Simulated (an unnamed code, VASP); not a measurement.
Two plane-wave programs on CoRu2

Contents of INCAR:

```
PREC = Accurate
ENCUT = 600
EDIFF = 1E-6
ISMEAR = 0
SIGMA = 0.1
LREAL = F
LASPH = T
NELM = 150
ALGO = Fast
ISIF = 3
LWAVE = F
LCHARG = F
ISPIN = 2
MAGMOM = 3 3 0 0 0 0
LORBIT = 11
LMAXMIX = 4
GGA = PE
IBRION = 2
NSW = 90
EDIFFG = -0.04
```

The input KPOINTS:

```
regular mesh
0
Gamma
  6 6 2
```

File POSCAR:

```
CoRu2
1.0
    2.6254761000      0.0000000000      0.0000000000
   -1.3127380500      2.2737290000      0.0000000000
    0.0000000000      0.0000000000     12.4643645000
Co Ru
2 4
Direct
    0.3333333300      0.6666666700      0.7500000000
    0.6666666700      0.3333333300      0.2500000000
    0.3333333300      0.6666666700      0.0833333300
    0.3333333300      0.6666666700      0.4166666700
    0.6666666700      0.3333333300      0.5833333300
    0.6666666700      0.3333333300      0.9166666700
```

Input for the unnamed code:

```yaml
crystal:
  lattice:
    - [2.6254761, 0.0, 0.0]
    - [-1.31273805, 2.273729, 0.0]
    - [0.0, 0.0, 12.4643645]
  atoms:
    - { symbol: Co, position: [0.33333333, 0.66666667, 0.75], spin: 3.0 }
    - { symbol: Co, position: [0.66666667, 0.33333333, 0.25], spin: 3.0 }
    - { symbol: Ru, position: [0.33333333, 0.66666667, 0.08333333] }
    - { symbol: Ru, position: [0.33333333, 0.66666667, 0.41666667] }
    - { symbol: Ru, position: [0.66666667, 0.33333333, 0.58333333] }
    - { symbol: Ru, position: [0.66666667, 0.33333333, 0.91666667] }
basis:
  ecutwfc: 420
kpoints:
  mp_grid: { grid: [6, 6, 2] }
hamiltonian:
  xc: pbe
scf:
  occupations: { method: gaussian, width: 0.1 }
  lower_state_search: "off"
output:
  forces: true
  stress: true
  eigenvalues: true
  populations: true
magnetization:
  spin_polarized: true
relax:
  adjacent_minimum: "off"
  f_tol: 0.04
  max_steps: 70
  cell: { stress_tol: 0.4 }
```

Alike in both runs: task relaxation of cell and atoms; functional PBE; k mesh 6 × 6 × 2; occupations gaussian, width 0.1 eV; collinear spin.

```csv
,VASP,unnamed code
version,VASP 6.6.1,unnamed code
potentials or method,"VASP PAW PBE potentials, release 64 (Co, Ru_pv)","scalar-relativistic, plane waves, PAW"
plane-wave cutoff (eV),600,420
valence electrons in the cell,74,98
```

VASP gave:

* gap on the k mesh at the Fermi level, each at its own relaxed structure (eV): none
* net moment per atom (μB): 0.44
* size of the moment on the site where the two differ most (μB): 1.32
* relaxed volume (Å³/atom): 12.94
* relaxed length of the cell vector where the two differ most in proportion (Å): 12.434

Which values does the unnamed code return?

gap on the k mesh at the Fermi level, each at its own relaxed structure (eV): none; net moment per atom (μB): 0.45; size of the moment on the site where the two differ most (μB): 1.37; relaxed volume (Å³/atom): 12.95; relaxed length of the cell vector where the two differ most in proportion (Å): 12.447.

Site moments also hang on the region over which each program counts them. A gap of «none» marks a metal or a gap that the smearing closes. VASP's potentials hold 74 valence electrons a cell and the unnamed code's 98, so a difference there can come from the potentials and not from the codes.

The k mesh is coarse, so the values compare programs but aren't converged.

How long it took:

|  | unnamed code | VASP |
| --- | --- | --- |
| wall time | 51 s | not given |
| run on | 1 thread | 1 core |
| processor | Arm Neoverse V1 | AMD EPYC 9R45 (Zen 5) |
| launch command | `dft run input.yaml --threads 1 --pin off --max-ram 2560MiB --backend cpu --events-out ev --progress --plain --runs-dir out` | `mpirun -np 1 vasp_std > vasp.out` |

Each time is that of a single run on a shared host, so it is rough. The unnamed code's time covers its whole relaxation, of 5 steps. The unnamed code was a development build. These times show the scale of the cost.
